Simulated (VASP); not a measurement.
# Si18N24O (a cell with a defect) in VASP: a series of runs, part 2 of 3

VASP 6.6.1. The steps go on from the part before.

## Step 4: Single point, PBE

The input, INCAR:

```
PREC = Accurate
ENCUT = 520
EDIFF = 1E-6
ISMEAR = -1
SIGMA = 0.01
LREAL = Auto
LASPH = True
NELM = 120
ALGO = Normal
ISIF = 2
LWAVE = False
LCHARG = True
GGA = PE
LELF = True
LVHAR = True
NBANDS = 126
NELECT = 200.0
GGA_COMPAT = False
ISYM = -1
```

The input, KPOINTS:

```
explicit points
1
Reciprocal
  0.25000000   0.25000000   0.25000000 1
```

The input, POSCAR:

```
Si18N24O
1.0
    7.6633883300      0.0000000000      0.0000000000
   -3.8316941700      6.6366889800      0.0000000000
    0.0000000000      0.0000000000      8.7784169900
Si N O
18 24 1
Direct
    0.2375005804      0.8346692178      0.2498967641
    0.4060511478      0.2333392456      0.0845461090
    0.8253165233      0.5947515413      0.0918949283
    0.1728936399      0.4065953683      0.2518489384
    0.5874306630      0.7689949032      0.2512369830
    0.7667361693      0.1735133292      0.0854552707
    0.1958767264      0.8394081773      0.5735653713
    0.4199842796      0.2444768777      0.4172229463
    0.8521316903      0.6522981585      0.4339717519
    0.1745877036      0.4183432444      0.5839894603
    0.5853725257      0.7721023262      0.5821909583
    0.7647981439      0.1862398560      0.4186670563
    0.2272560721      0.8247692511      0.9137131454
    0.3987257007      0.2299833553      0.7505448884
    0.8192380090      0.5819668530      0.7558565522
    0.1732149945      0.4069249001      0.9178761967
    0.5931201164      0.7666446349      0.9161681439
    0.7675759098      0.1733599395      0.7510314226
    0.3286145612      0.6674582783      0.2428190644
    0.6660199694      0.3333461922      0.0868622442
    0.9739058463      0.6802277481      0.2524344654
    0.3017460153      0.9728610184      0.0790361179
    0.6668403058      0.6991865995      0.0850240995
    0.3273938212      0.2994654422      0.2494117108
    0.0290835329      0.3303263128      0.0840381587
    0.7044009160      0.0324871334      0.2513969207
    0.3283118341      0.6779473942      0.5851814747
    0.6781999221      0.3558575680      0.4170159613
    0.9639787061      0.6095789651      0.6028258860
    0.3429888666      0.9850924188      0.4095827305
    0.6373820095      0.6816530070      0.4159281798
    0.3319650905      0.3066514050      0.5843906716
    0.0312146751      0.3328903926      0.4165198582
    0.7004438094      0.0353772793      0.5843782547
    0.3323318754      0.6678892160      0.9158592044
    0.6561093092      0.3231148855      0.7612129849
    0.9646971468      0.6649139373      0.9234242357
    0.2842450218      0.9698135651      0.7500069782
    0.6703853476      0.7002561087      0.7494965217
    0.3305080419      0.3039087723      0.9193745306
    0.0305174315      0.3231168443      0.7539003909
    0.7004154995      0.0282321502      0.9185811074
    0.0064120345     -0.1004336653      0.4928485403
```

Started as:

```sh
$ cat potpaw_PBE.64/Si/POTCAR potpaw_PBE.64/N/POTCAR potpaw_PBE.64/O/POTCAR > POTCAR
$ mpirun -np 1 vasp_std > vasp.out
```

Wall time 3.3 min (1 thread of Intel Xeon Platinum 8259CL at 2.50GHz (Skylake/Cascade Lake), shared host); peak memory 0.54 GiB.

Results (log left out):

```yaml
Free_energy: -331.5241 eV
Largest_force: 0.686 eV/Å
```

Forces in eV/Å, atoms in the order of the input:
```
Si   0.056  0.019 -0.020
Si   0.014  0.016 -0.017
Si   0.008  0.004 -0.010
Si  -0.002  0.014 -0.008
Si   0.035  0.026  0.021
Si   0.001  0.022 -0.016
Si  -0.333  0.086 -0.070
Si  -0.041  0.012 -0.014
Si   0.091 -0.295 -0.007
Si  -0.159  0.049 -0.001
Si  -0.207 -0.044  0.067
Si  -0.004 -0.024 -0.012
Si  -0.019  0.012 -0.050
Si  -0.040  0.014 -0.021
Si  -0.036 -0.041 -0.003
Si   0.000  0.006  0.001
Si  -0.023  0.001  0.021
Si  -0.004  0.000  0.011
N    0.037  0.008  0.031
N    0.005  0.012 -0.002
N    0.026 -0.004  0.020
N   -0.014  0.010 -0.027
N    0.020  0.013  0.019
N    0.017  0.063 -0.012
N   -0.005  0.013 -0.004
N    0.001  0.003 -0.015
N   -0.165  0.056 -0.051
N   -0.020  0.027 -0.026
N    0.082 -0.285  0.027
N    0.094  0.077 -0.085
N    0.165  0.262  0.099
N   -0.048  0.057 -0.025
N   -0.014 -0.059 -0.038
N    0.070 -0.012 -0.005
N   -0.019  0.011 -0.001
N   -0.042 -0.029  0.005
N   -0.032  0.010 -0.034
N   -0.080  0.015 -0.029
N   -0.043 -0.018 -0.014
N    0.003  0.033  0.003
N    0.003 -0.048  0.033
N   -0.011 -0.002  0.004
O    0.630 -0.091  0.258
```

Levels at points of the mesh, in eV from the Fermi level:
```
           k point  band 96  band 97  band 98  band 99  band 100  band 101  band 102  band 103  band 104  band 105
(0.25, 0.25, 0.25)    -1.58    -1.15    -1.03    -0.72     -0.24      3.67      3.96      4.03      4.17      4.24
```

Caveat: the cell carries a net charge on a neutralising background, which shifts energy and pressure; the cell is charged against a uniform background, so pressure and absolute levels hang on convention.

## Step 5: Single point, PBE

The input, INCAR:

```
  PREC = Accurate
  ENCUT = 520
  EDIFF = 1E-6
  ISMEAR = -1
  SIGMA = 0.01
  LREAL = Auto
  LASPH = T
  NELM = 120
  ALGO = Normal
  ISIF = 2
  LWAVE = F
  LCHARG = F
  GGA = PE
  NELECT = 200.0
  NBANDS = 126
  GGA_COMPAT = F
  ISYM = -1
```

KPOINTS is that of step 4.

The input, POSCAR:

```
Si18N24O
1.0
    7.6633883300      0.0000000000      0.0000000000
   -3.8316941700      6.6366889800      0.0000000000
    0.0000000000      0.0000000000      8.7784169900
Si N O
18 24 1
Direct
    0.2377767625      0.8361175304      0.2509755463
    0.4096203095      0.2372690667      0.0840331464
    0.8286624121      0.5994585571      0.0890507937
    0.1734695804      0.4076407691      0.2507438417
    0.5897096459      0.7689408100      0.2514435123
    0.7663999943      0.1747176948      0.0842224744
    0.1981321068      0.8335376295      0.5788975399
    0.4120932647      0.2456205202      0.4195192600
    0.8488302872      0.6324745687      0.4364016889
    0.1589086670      0.4285691266      0.5851048094
    0.5905330902      0.7735085998      0.5817125122
    0.7629739085      0.1835617133      0.4170486551
    0.2326440989      0.8302646119      0.9143011786
    0.3994222719      0.2363252225      0.7475871797
    0.8281810249      0.5870253995      0.7488289754
    0.1735486629      0.4063658864      0.9183143167
    0.5930785344      0.7665478999      0.9149983430
    0.7646566346      0.1746075496      0.7511413513
    0.3301113102      0.6691455654      0.2457923795
    0.6698172147      0.3377131288      0.0850849306
    0.9739950162      0.6822212121      0.2539436213
    0.3029711245      0.9757596023      0.0809223350
    0.6698558601      0.7028962807      0.0840970531
    0.3317521534      0.3055618556      0.2481298169
    0.0291128963      0.3305377134      0.0839685562
    0.6986082152      0.0320581544      0.2501595678
    0.3347806021      0.6844822793      0.5837173155
    0.6720992120      0.3511110747      0.4167884716
    0.9772835576      0.5795891613      0.5982824701
    0.3246776255      0.9851067331      0.4114026486
    0.6505624619      0.6903496629      0.4153150852
    0.3266668603      0.3128608266      0.5840185088
    0.0280767765      0.3261709275      0.4120681444
    0.7010478156      0.0368026889      0.5835521377
    0.3323292274      0.6682743479      0.9163190823
    0.6580934225      0.3289861867      0.7577082528
    0.9689249132      0.6723806123      0.9198075244
    0.2929416423      0.9746846687      0.7511121889
    0.6704653121      0.6984080486      0.7485078469
    0.3339238446      0.3073705889      0.9194596257
    0.0277603990      0.3170192255      0.7582812491
    0.6960969096      0.0281259225      0.9180102756
   -0.0084364967     -0.1308019711      0.5340538055
```

Potentials or basis: VASP PAW PBE potentials, release 64 (Si, N, O).

Started as:

```sh
$ cat potpaw_PBE.64/Si/POTCAR potpaw_PBE.64/N/POTCAR potpaw_PBE.64/O/POTCAR > POTCAR
$ mpirun -np 1 vasp_std > vasp.out
```

OUTCAR:

```text
PREC = Accurate
   ENCUT = 520
   EDIFF = 1E-6
   ISMEAR = -1
   LREAL = Auto
   LASPH = T
   NELM = 120
   ISIF = 2
   GGA = PE
   NELECT = 200.0
   ISYM = -1

 ion  position               nearest neighbor table
   1  0.238  0.836  0.251-  30 1.72  19 1.75  22 1.76  21 1.76   7 2.89  13 2.96   5 2.99   2 3.05
                             9 3.05   4 3.07   3 3.07   8 3.10
   2  0.410  0.237  0.084-  24 1.74  40 1.74  20 1.74  22 1.75   8 2.95  14 2.95   6 3.00   3 3.02
                             1 3.05  16 3.07   4 3.08  13 3.09
[... 372 lines left out ...]
  Total       19.1451297     20.1990530     20.2500002      6.1402925     -5.0282094     -0.3681822
  in kB       68.7037418     72.4858250     72.6686529     22.0349028    -18.0441088     -1.3212495
  external PRESSURE =      71.2860732 kB  Pullay stress =       0.0000000 kB

 VOLUME and BASIS-vectors are now :
 -----------------------------------------------------------------------------
  energy-cutoff  :      520.00
  volume of cell :      446.47
      direct lattice vectors                 reciprocal lattice vectors
     7.663388330  0.000000000  0.000000000     0.130490582  0.075338772  0.000000000
    -3.831694170  6.636688980  0.000000000     0.000000000  0.150677545  0.000000000
     0.000000000  0.000000000  8.778416990     0.000000000  0.000000000  0.113915755

 POSITION                                       TOTAL-FORCE (eV/Angst)
 -----------------------------------------------------------------------------------
     -1.38157      5.54905      2.20317         0.018505      0.016655     -0.015314
      2.22994      1.57468      0.73768        -0.002288     -0.013194      0.006483
      4.05342      3.97842      0.78173         0.004576     -0.024110      0.080968
     -0.23259      2.70539      2.20113        -0.009419      0.013315      0.020558
      1.57283      5.10322      2.20728        -0.020174      0.015375     -0.002906
      5.20376      1.15955      0.73934         0.005919     -0.001180      0.009903
[... 35 lines left out ...]
      5.22669      0.18666      8.05868         0.031549     -0.026421      0.010873
      4.26824      5.76860      4.68815         0.063998      0.291346     -0.705985
 -----------------------------------------------------------------------------------
    total drift:                                0.008783      0.001703      0.004540

  FREE ENERGIE OF THE ION-ELECTRON SYSTEM (eV)
  ---------------------------------------------------
  free  energy   TOTEN  =      -331.2854412786 eV

  energy  without entropy=     -331.2854412786  energy(sigma->0) =     -331.28544128
```

stdout:

```text
POSCAR found type information on POSCAR SiN O
 POSCAR found :  3 types and      43 ions
 scaLAPACK will be used
 LDA part: xc-table for (Slater+PW92), standard interpolation
 POSCAR, INCAR and KPOINTS ok, starting setup
 FFT: planning ... GRIDC
 FFT: planning ... GRID_SOFT
 FFT: planning ... GRID
 WAVECAR not read
 entering main loop
 the old and the new charge density differ
 old charge density:   198.00000 new  200.00000
    0.503E+01
```

Wall time 3 min (1 thread of Intel Xeon Platinum 8259CL at 2.50GHz (Skylake/Cascade Lake), shared host); peak memory 0.54 GiB.

What came out:

* Free energy: -331.2854 eV
* Largest force: 0.766 eV/Å

Forces on the atoms (eV/Å):
```
Si   0.019  0.017 -0.015
Si  -0.002 -0.013  0.006
Si   0.005 -0.024  0.081
Si  -0.009  0.013  0.021
Si  -0.020  0.015 -0.003
Si   0.006 -0.001  0.010
Si  -0.021  0.061 -0.042
Si   0.056  0.032 -0.022
Si  -0.058  0.172  0.012
Si   0.105 -0.067  0.023
Si  -0.038 -0.014 -0.023
Si  -0.019  0.027  0.017
Si  -0.015 -0.037 -0.009
Si  -0.033 -0.078  0.028
Si  -0.022 -0.280  0.222
Si   0.004  0.000  0.016
Si   0.034 -0.006  0.003
Si   0.042 -0.065  0.007
N   -0.008  0.005 -0.032
N   -0.007 -0.017  0.025
N    0.020  0.024  0.023
N    0.000 -0.007 -0.033
N    0.009 -0.013  0.013
N   -0.020 -0.015  0.010
N    0.000  0.005  0.009
N    0.036  0.011  0.011
N   -0.063 -0.021  0.008
N    0.016  0.095  0.035
N   -0.208  0.121  0.215
N    0.208  0.066 -0.044
N   -0.088 -0.047 -0.002
N    0.019 -0.006  0.008
N   -0.046  0.084  0.052
N    0.009 -0.026  0.003
N    0.024 -0.009 -0.032
N   -0.025 -0.159  0.074
N    0.015 -0.084  0.079
N   -0.124 -0.050 -0.020
N    0.109  0.037 -0.041
N   -0.007  0.002  0.004
N    0.004 -0.012  0.001
N    0.032 -0.026  0.011
O    0.064  0.291 -0.706
```

Caveat: the cell carries a net charge on a neutralising background, which shifts energy and pressure; the cell is charged against a uniform background, so pressure and absolute levels hang on convention.

[end of part 2 of 3]
